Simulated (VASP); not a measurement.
# MgO (Fm-3m) in VASP: settings compared

The runs below take MgO through single point, with LDA, PBEsol.

Program: VASP 6.6.1. These are calculated values, not measurements. Logs are shortened: lines on timing, memory, paths and dates and some standing lists are left out, and cuts for length are marked.

## (1) The cell of the first run

The structure is cubic, space group Fm-3m (No. 225). The conventional cell has a = 4.204 Å, b = 4.204 Å, c = 4.204 Å, α = 90.00°, β = 90.00°, γ = 90.00°. Within 2.8 Å of Mg (site symmetry m-3m) lie 6 O at 2.10 Å. Within 2.8 Å of O (site symmetry m-3m) lie 6 Mg at 2.10 Å.

## (2) Single point, LDA

INCAR

```
SYSTEM = MgO
PREC = Accurate
ENCUT = 600
EDIFF = 1E-6
ISMEAR = 0
SIGMA = 0.01
LREAL = .FALSE.
LASPH = .TRUE.
NELM = 120
ALGO = Normal
ISIF = 2
LWAVE = .FALSE.
LCHARG = .FALSE.
GGA = CA
NBANDS = 11
GGA_COMPAT = .FALSE.
```

KPOINTS

```
regular mesh
0
G
  4 4 4
  0 0 0
```

POSCAR

```
MgO
1.0
    0.0000000000      2.1021674168      2.1021674168
    2.1021674168      0.0000000000      2.1021674168
    2.1021674168      2.1021674168      0.0000000000
Mg O
1 1
Direct
    0.0000000000      0.0000000000      0.0000000000
    0.5000000000      0.5000000000      0.5000000000
```

Potentials or basis: VASP PAW LDA potentials, release 64 (Mg, O).

On the command line:

```bash
cat potpaw_LDA.64/Mg/POTCAR potpaw_LDA.64/O/POTCAR > POTCAR
mpirun -np 1 vasp_std > vasp.out
```

OUTCAR:

```text
SYSTEM = MgO
   PREC = Accurate
   ENCUT = 600
   EDIFF = 1E-6
   ISMEAR = 0
   LREAL = .FALSE.
   LASPH = .TRUE.
   NELM = 120
   ISIF = 2
   GGA = CA

 ion  position               nearest neighbor table
   1  0.000  0.000  0.000-   2 2.10   2 2.10   2 2.10   2 2.10   2 2.10   2 2.10
   2  0.500  0.500  0.500-   1 2.10   1 2.10   1 2.10   1 2.10   1 2.10   1 2.10

  LATTYP: Found a face centered cubic cell.
 ALAT       =     4.2043348336

  Lattice vectors:

 A1 = (   0.0000000000,   2.1021674168,   2.1021674168)
 A2 = (   2.1021674168,   0.0000000000,   2.1021674168)
 A3 = (   2.1021674168,   2.1021674168,   0.0000000000)

Analysis of symmetry for initial positions (statically):
=====================================================================
 Subroutine PRICEL returns:
 Original cell was already a primitive cell.

 Routine SETGRP: Setting up the symmetry group for a
 face centered cubic supercell.

 Subroutine GETGRP returns: Found 48 space group operations
 (whereof 48 operations were pure point group operations)
 out of a pool of 48 trial point group operations.

The static configuration has the point symmetry O_h .

Analysis of symmetry for dynamics (positions and initial velocities):
=====================================================================
 Subroutine PRICEL returns:
 Original cell was already a primitive cell.

 Routine SETGRP: Setting up the symmetry group for a
 face centered cubic supercell.

 Subroutine GETGRP returns: Found 48 space group operations
 (whereof 48 operations were pure point group operations)
 out of a pool of 48 trial point group operations.

The dynamic configuration has the point symmetry O_h .

 Subroutine INISYM returns: Found 48 space group operations
 (whereof 48 operations are pure point group operations),
 and found     1 'primitive' translations

----------------------------------------------------------------------------------------

                                     Primitive cell

  volume of cell :      18.5794

  direct lattice vectors                    reciprocal lattice vectors
     0.000000000  2.102167417  2.102167417    -0.237849753  0.237849753  0.237849753
     2.102167417  0.000000000  2.102167417     0.237849753 -0.237849753  0.237849753
     2.102167417  2.102167417  0.000000000     0.237849753  0.237849753 -0.237849753

  length of vectors
     2.972913671  2.972913671  2.972913671     0.411967856  0.411967856  0.411967856

  position of ions in fractional coordinates (direct lattice)
     0.000000000  0.000000000  0.000000000
     0.500000000  0.500000000  0.500000000

  ion indices of the primitive-cell ions
   primitive index   ion index
                 1           1
                 2           2

----------------------------------------------------------------------------------------

 KPOINTS: regular mesh

Automatic generation of k-mesh.
 Grid dimensions read from file:
 generate k-points for:    4    4    4

 Generating k-lattice:

  Cartesian coordinates                     Fractional coordinates (reciprocal lattice)
    -0.059462438  0.059462438  0.059462438     0.250000000  0.000000000  0.000000000
     0.059462438 -0.059462438  0.059462438     0.000000000  0.250000000  0.000000000
     0.059462438  0.059462438 -0.059462438     0.000000000  0.000000000  0.250000000

  Length of vectors
     0.102991964  0.102991964  0.102991964

  Shift w.r.t. Gamma in fractional coordinates (k-lattice)
     0.000000000  0.000000000  0.000000000

 Subroutine IBZKPT returns following result:
 ===========================================

 Found      8 irreducible k-points:

 Following reciprocal coordinates:
            Coordinates               Weight
  0.000000  0.000000  0.000000      1.000000
  0.250000  0.000000  0.000000      8.000000
  0.500000  0.000000  0.000000      4.000000
  0.250000  0.250000  0.000000      6.000000
  0.500000  0.250000  0.000000     24.000000
 -0.250000  0.250000  0.000000     12.000000
  0.500000  0.500000  0.000000      3.000000
 -0.250000  0.500000  0.250000      6.000000
   k-points           NKPTS =      8   k-points in BZ     NKDIM =      8   number of bands    NBANDS=     11
   number of dos      NEDOS =    301   number of ions     NIONS =      2
   total plane-waves  NPLWV =  13824
   dimension x,y,z NGX =    24 NGY =   24 NGZ =   24
   dimension x,y,z NGXF=    48 NGYF=   48 NGZF=   48
   ions per type =               1   1
   NGX,Y,Z   is equivalent  to a cutoff of  13.42, 13.42, 13.42 a.u.
   NGXF,Y,Z  is equivalent  to a cutoff of  26.84, 26.84, 26.84 a.u.
 SYSTEM =  MgO
   PREC   = accura    normal or accurate (medium, high low for compatibility)
   ISTART =      0    job   : 0-new  1-cont  2-samecut
   ICHARG =      2    charge: 1-file 2-atom 10-const
   ISPIN  =      1    spin polarized calculation?
   LNONCOLLINEAR =      F non collinear calculations
   LSORBIT =      F    spin-orbit coupling
   LASPH  =      T    aspherical Exc in radial PAW
   ENCUT  =  600.0 eV  44.10 Ry    6.64 a.u.   5.94  5.94  5.94*2*pi/ulx,y,z
   NELM   =    120;   NELMIN=  2; NELMDL= -5     # of ELM steps
   EDIFF  = 0.1E-05   stopping-criterion for ELM
   LREAL  =      F    real-space projection
   EDIFFG = 0.1E-04   stopping-criterion for IOM
   NSW    =      0    number of steps for IOM
   IBRION =     -1    ionic relax: 0-MD 1-quasi-New 2-CG
   NFREE  =      0    steps in history (QN), initial steepest desc. (CG)
   ISIF   =      2    stress and relaxation
   ISYM   =      2    0-nonsym 1-usesym 2-fastsym
   POTIM  = 0.5000    time-step for ionic-motion
   TEBEG  =    0.0;   TEEND  =   0.0 temperature during run
   PSTRESS=    0.0 pullay stress
   NELECT =       8.0000    total number of electrons
   NUPDOWN=      -1.0000    fix difference up-down
   EMIN   =  10.00;   EMAX   =-10.00  energy-range for DOS
   EFERMI =   0.00;   METHOD = LEGACY
   ISMEAR =     0;   SIGMA  =   0.01  broadening in eV -4-tet -1-fermi 0-gaus
   EFERMI_NEDOS =   21; number of points for ismear=-14 and -15
   IALGO  =     38    algorithm
   IMIX   =      4    mixing-type and parameters
     AMIX     =   0.40;   BMIX     =  1.00
     AMIX_MAG =   1.60;   BMIX_MAG =  1.00
  volume/ion in A,a.u.               =       9.29        62.69
  Fermi-wavevector in a.u.,A,eV,Ry     =   1.236216  2.336109 20.792816  1.528229
  Thomas-Fermi vector in A             =   2.370833
   LORBIT       =      0    0 simple, 1 ext, 2 COOP (PROOUT), +10 PAW based schemes
   GGA     = CA    functional components
   LHFCALC =     F    Hartree Fock is set to
   AEXX    =    0.0000 exact exchange contribution
   IVDW    =     0    specifies the selected vdW correction
   LEPSILON=     F    determine dielectric tensor
   LRPA    =     F    only Hartree local field effects (RPA)
 non-spin polarized calculation
 Gauss-broadening in eV      SIGMA  =   0.01
  energy-cutoff  :      600.00
  volume of cell :       18.58
 maximum number of plane-waves:       636
   NGX = 11   NGY = 11   NGZ = 11

 number of electron       8.0000004 magnetization

 Free energy of the ion-electron system (eV)
  ---------------------------------------------------
  ext. energy  EPLUGINS =         0.00000000
  ---------------------------------------------------
  free energy    TOTEN  =       -13.41905131 eV

  energy without entropy =      -13.41905131  energy(sigma->0) =      -13.41905131

 E-fermi :   3.0849     XC(G=0): -11.6163

 val. band max:        2.9359009792   @ k =   0.0000   0.0000   0.0000
 cond. band min:       7.6374243355   @ k =   0.0000   0.0000   0.0000
 fundamental gap:      4.7015233563
 Fermi energy:         3.0849151826

 k-point     1 :       0.0000    0.0000    0.0000
  band No.  band energies     occupation
      1     -14.0970      2.00000
      2       2.9359      2.00000
      3       2.9359      2.00000
      4       2.9359      2.00000
      5       7.6374      0.00000
      6      18.4786      0.00000
      7      18.4786      0.00000
      8      18.4786      0.00000
      9      22.5174      0.00000
     10      24.1681      0.00000
     11      24.1681      0.00000

 k-point     2 :       0.2500    0.0000    0.0000
  band No.  band energies     occupation
      1     -13.4761      2.00000
      2       0.2259      2.00000
      3       2.5845      2.00000
      4       2.5845      2.00000
      5       9.9561      0.00000
      6      15.3123      0.00000
      7      19.3303      0.00000
      8      19.3303      0.00000
      9      22.7885      0.00000
     10      22.7885      0.00000
     11      24.6545      0.00000

 k-point     3 :       0.5000    0.0000    0.0000
  band No.  band energies     occupation
      1     -12.7293      2.00000
      2      -1.7945      2.00000
      3       2.2631      2.00000
      4       2.2631      2.00000
      5      10.6924      0.00000
      6      15.3918      0.00000
      7      18.9767      0.00000
      8      18.9767      0.00000
      9      23.5595      0.00000
     10      25.1463      0.00000
     11      25.1463      0.00000

 k-point     4 :       0.2500    0.2500    0.0000
  band No.  band energies     occupation
      1     -13.3038      2.00000
      2       0.2572      2.00000
      3       2.1778      2.00000
      4       2.1778      2.00000
      5      10.9374      0.00000
      6      13.8670      0.00000
      7      18.1573      0.00000
      8      20.1525      0.00000
      9      20.1525      0.00000
     10      26.0488      0.00000
     11      29.8558      0.00000

 k-point     5 :       0.5000    0.2500    0.0000
  band No.  band energies     occupation
      1     -12.6039      2.00000
      2      -0.9726      2.00000
      3       0.9655      2.00000
      4       1.8898      2.00000
      5      12.4704      0.00000
      6      14.3464      0.00000
      7      15.9932      0.00000
      8      20.3185      0.00000
      9      21.4967      0.00000
     10      27.1484      0.00000
     11      29.3861      0.00000

 k-point     6 :      -0.2500    0.2500    0.0000
  band No.  band energies     occupation
      1     -12.8097      2.00000
      2      -0.6401      2.00000
      3       0.8790      2.00000
      4       2.2636      2.00000
      5      12.3099      0.00000
      6      14.5460      0.00000
      7      16.7169      0.00000
      8      20.1750      0.00000
      9      22.6680      0.00000
     10      23.6737      0.00000
     11      28.3535      0.00000

 k-point     7 :       0.5000    0.5000    0.0000
  band No.  band energies     occupation
      1     -12.4549      2.00000
      2      -1.2463      2.00000
      3       1.5531      2.00000
      4       1.5531      2.00000
      5      11.8187      0.00000
      6      12.6838      0.00000
      7      15.8808      0.00000
      8      21.6411      0.00000
      9      21.6411      0.00000
     10      28.1137      0.00000
     11      29.5203      0.00000

 k-point     8 :      -0.2500    0.5000    0.2500
  band No.  band energies     occupation
      1     -12.3973      2.00000
      2      -0.0980      2.00000
      3      -0.0980      2.00000
      4       1.1141      2.00000
      5      14.4131      0.00000
      6      14.4131      0.00000
      7      14.8742      0.00000
      8      18.2476      0.00000
      9      24.6125      0.00000
     10      24.6125      0.00000
     11      29.0604      0.00000

------------------------ aborting loop because EDIFF is reached ----------------------------------------

  FORCE on cell =-STRESS in cart. coord.  units (eV):
  Direction    XX          YY          ZZ          XY          YZ          ZX
  --------------------------------------------------------------------------------------
  -------------------------------------------------------------------------------------
  Total       -0.8264165     -0.8264165     -0.8264165     -0.0000000      0.0000000      0.0000000
  in kB      -71.2652255    -71.2652255    -71.2652255     -0.0000000      0.0000000      0.0000000
  external PRESSURE =     -71.2652255 kB  Pullay stress =       0.0000000 kB

 VOLUME and BASIS-vectors are now :
 -----------------------------------------------------------------------------
  energy-cutoff  :      600.00
  volume of cell :       18.58
      direct lattice vectors                 reciprocal lattice vectors
     0.000000000  2.102167417  2.102167417    -0.237849753  0.237849753  0.237849753
     2.102167417  0.000000000  2.102167417     0.237849753 -0.237849753  0.237849753
     2.102167417  2.102167417  0.000000000     0.237849753  0.237849753 -0.237849753

 POSITION                                       TOTAL-FORCE (eV/Angst)
 -----------------------------------------------------------------------------------
      0.00000      0.00000      0.00000        -0.000000     -0.000000      0.000000
      2.10217      2.10217      2.10217         0.000000      0.000000     -0.000000
 -----------------------------------------------------------------------------------
    total drift:                               -0.000000     -0.000000      0.000000

  FREE ENERGIE OF THE ION-ELECTRON SYSTEM (eV)
  ---------------------------------------------------
  free  energy   TOTEN  =       -13.4190513117 eV

  energy  without entropy=      -13.4190513117  energy(sigma->0) =      -13.41905131
```

It took 2.6 s on 1 thread of AMD EPYC 7R13 (Zen 3), shared host; peak memory 0.09 GiB.

What came out:

```
Free energy            : -13.4191 eV
Pressure               : -7.1 GPa
Band gap on the k mesh : 4.70 eV, direct
```

Caveat: the k points lie up to 0.65 Å⁻¹ apart. LDA gaps usually lie below the measured ones, often by a third to a half.

## (3) Single point, PBEsol

INCAR

```
PREC     = Accurate       # precision mode
ENCUT    = 600            # plane-wave cutoff, eV
EDIFF    = 1E-6           # SCF threshold, eV
ISMEAR   = 0              # smearing method
SIGMA    = 0.01           # smearing width, eV
LREAL    = False          # projectors in reciprocal space
LASPH    = True           # aspherical terms in the spheres
NELM     = 120            # most SCF steps
ALGO     = Normal         # electronic algorithm
ISIF     = 2              # what is computed and relaxed
LWAVE    = False          # write WAVECAR
LCHARG   = False          # write CHGCAR
GGA      = PS             # functional
NBANDS   = 11             # bands
GGA_COMPAT= False
```

KPOINTS

```
regular mesh
0
Gamma
  4 4 4
```

POSCAR is that of step 2.

Potentials or basis: VASP PAW PBE potentials, release 64 (Mg, O).

On the command line:

```bash
cat potpaw_PBE.64/Mg/POTCAR potpaw_PBE.64/O/POTCAR > POTCAR
mpirun -np 1 vasp_std > vasp.out
```

It took 3.4 s on 1 thread of AMD EPYC 7R13 (Zen 3), shared host; peak memory 0.1 GiB.

It converged, with:

```
Free energy            : -12.5016 eV
Pressure               : 0.4 GPa
Band gap on the k mesh : 4.68 eV, direct
```

Levels at points of the mesh, in eV from the valence-band top:
| k point | band 1 | band 2 | band 3 | band 4 | band 5 | band 6 | band 7 | band 8 | band 9 |
| --- | --- | --- | --- | --- | --- | --- | --- | --- | --- |
| (0.00, 0.00, 0.00) | -17.24 | 0.00 | 0.00 | 0.00 | 4.68 | 15.65 | 15.65 | 15.65 | 19.51 |
| (0.50, 0.00, 0.00) | -15.91 | -4.71 | -0.67 | -0.67 | 7.77 | 12.56 | 16.22 | 16.22 | 20.83 |
| (0.50, 0.50, 0.00) | -15.64 | -4.17 | -1.38 | -1.38 | 8.92 | 9.92 | 13.03 | 18.92 | 18.92 |

Caveat: the k points lie up to 0.65 Å⁻¹ apart; the PAW data sets were made with another functional, which shifts forces and pressure a little.

## (4) Single point, PBEsol

INCAR

```
SYSTEM = MgO
PREC = Accurate ; ENCUT = 600
EDIFF = 1E-6 ; ISMEAR = 0
SIGMA = 0.01 ; LREAL = .FALSE.
LASPH = .TRUE. ; NELM = 120
ALGO = Normal ; ISIF = 2
LWAVE = .FALSE. ; LCHARG = .FALSE.
GGA = PS ; NBANDS = 11
GGA_COMPAT = .FALSE.
```

KPOINTS

```
regular mesh
0
G
  6 6 6
  0 0 0
```

POSCAR is that of step 3.

On the command line:

```bash
cat potpaw_PBE.64/Mg/POTCAR potpaw_PBE.64/O/POTCAR > POTCAR
mpirun -np 1 vasp_std > vasp.out
```

It took 6 s on 1 thread of AMD EPYC 7R13 (Zen 3), shared host; peak memory 0.11 GiB.

The run converged. Its results:

```yaml
Free_energy: -12.5148 eV
Pressure: 0.4 GPa
Band_gap_on_the_k_mesh: 4.69 eV, direct
```

Levels at points of the mesh, in eV from the valence-band top:
| k point | band 1 | band 2 | band 3 | band 4 | band 5 | band 6 | band 7 | band 8 | band 9 |
| --- | --- | --- | --- | --- | --- | --- | --- | --- | --- |
| (0.00, 0.00, 0.00) | -17.23 | 0.00 | 0.00 | 0.00 | 4.69 | 15.66 | 15.66 | 15.66 | 19.52 |
| (0.50, 0.00, 0.00) | -15.91 | -4.70 | -0.67 | -0.67 | 7.78 | 12.56 | 16.23 | 16.23 | 20.85 |
| (0.50, 0.50, 0.00) | -15.64 | -4.17 | -1.37 | -1.37 | 8.93 | 9.94 | 13.03 | 18.93 | 18.93 |

Caveat: the k points lie up to 0.43 Å⁻¹ apart; the PAW data sets were made with another functional, which shifts forces and pressure a little.

## (5) Summary

```csv
level,potentials or basis,k mesh,gap on the mesh (eV),pressure (GPa)
LDA,"VASP PAW LDA potentials, release 64 (Mg, O)",4 × 4 × 4,4.70,-7.1
PBEsol,"VASP PAW PBE potentials, release 64 (Mg, O)",4 × 4 × 4,4.68,0.4
PBEsol,"VASP PAW PBE potentials, release 64 (Mg, O)",6 × 6 × 6,4.69,0.4
```

Alike in all rows: task single point; no spin polarisation; cell as given; cutoff (eV) 600; smearing gaussian 0.01 eV.

Caveats: all runs use coarse meshes; the PAW data sets were made with another functional, which shifts forces and pressure a little (some runs).

Absolute energies hang on the potentials; compare differences alone.
